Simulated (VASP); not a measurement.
Wanted: the native input for a VASP 6.6.1 run.

| Item | Value |
| --- | --- |
| Task | single point |
| Functional | PBE |
| Potentials or basis | VASP PAW PBE potentials, release 64 (Nb_sv, C) |
| Cutoff | 520 eV |
| k mesh | 4 × 4 × 2 |
| Occupations | gaussian, width 0.1 eV |
| Spin | no spin polarisation |
| Dipole correction | no |
| Further INCAR settings | ALGO = Normal; EDIFF = 1e-07; NBANDS = 58 |

The structure of Nb3C2 lies in POSCAR:

```
Nb3C2
1.0
    4.1200997890      0.0000000000      0.0000000000
   -0.1525999335      4.3642480037      0.0000000000
   -0.2232990120     -1.3860556146      8.6886694563
Nb C
6 4
Direct
    0.5332879562      0.8980458545      0.9646329760
    0.5505255094      0.1459105677      0.6062969026
    0.0435612924      0.4079294545      0.0221275755
    0.0671494258      0.5603755919      0.4907984558
    0.0284924330      0.8956034514      0.7618083494
    0.0618692648      0.9861727258      0.2549845038
    0.0327165134      0.9015490192      0.0088299785
    0.0507683468      0.0723816392      0.5148456346
    0.5520546168      0.6425530170      0.6205225916
    0.0795746415      0.4894786787      0.2551530321
```

The input as run:

INCAR

```
ALGO     = Normal         # electronic algorithm
EDIFF    = 1E-7           # SCF threshold, eV
ENCUT    = 520            # plane-wave cutoff, eV
GGA      = PE             # functional
ISIF     = 2              # what is computed and relaxed
ISMEAR   = 0              # smearing method
LASPH    = True           # aspherical terms in the spheres
LCHARG   = False          # write CHGCAR
LREAL    = False          # projectors in reciprocal space
LWAVE    = False          # write WAVECAR
NBANDS   = 58             # bands
NELM     = 60             # most SCF steps
PREC     = Accurate       # precision mode
SIGMA    = 0.1            # smearing width, eV
```

KPOINTS

```
k-points
0
Gamma
  4 4 2
```

Potentials or basis: VASP PAW PBE potentials, release 64 (Nb_sv, C).

Command:

```console
$ cat potpaw_PBE.64/Nb_sv/POTCAR potpaw_PBE.64/C/POTCAR > POTCAR
$ mpirun -np 1 vasp_std > vasp.out
```

It gave:

- Pressure: 1.1 GPa
- Largest force: 0.761 eV/Å
- Band gap on the k mesh: zero (bands 47 and 48 overlap by 0.53 eV)

Caveat: the k points lie up to 0.38 Å⁻¹ apart, too coarse for converged energies and pressures of a metal.

Run time: 2.1 min on 1 thread of Intel(R) Xeon(R) 6975P-C (Granite Rapids), with other jobs on the host, peak memory 0.32 GiB.
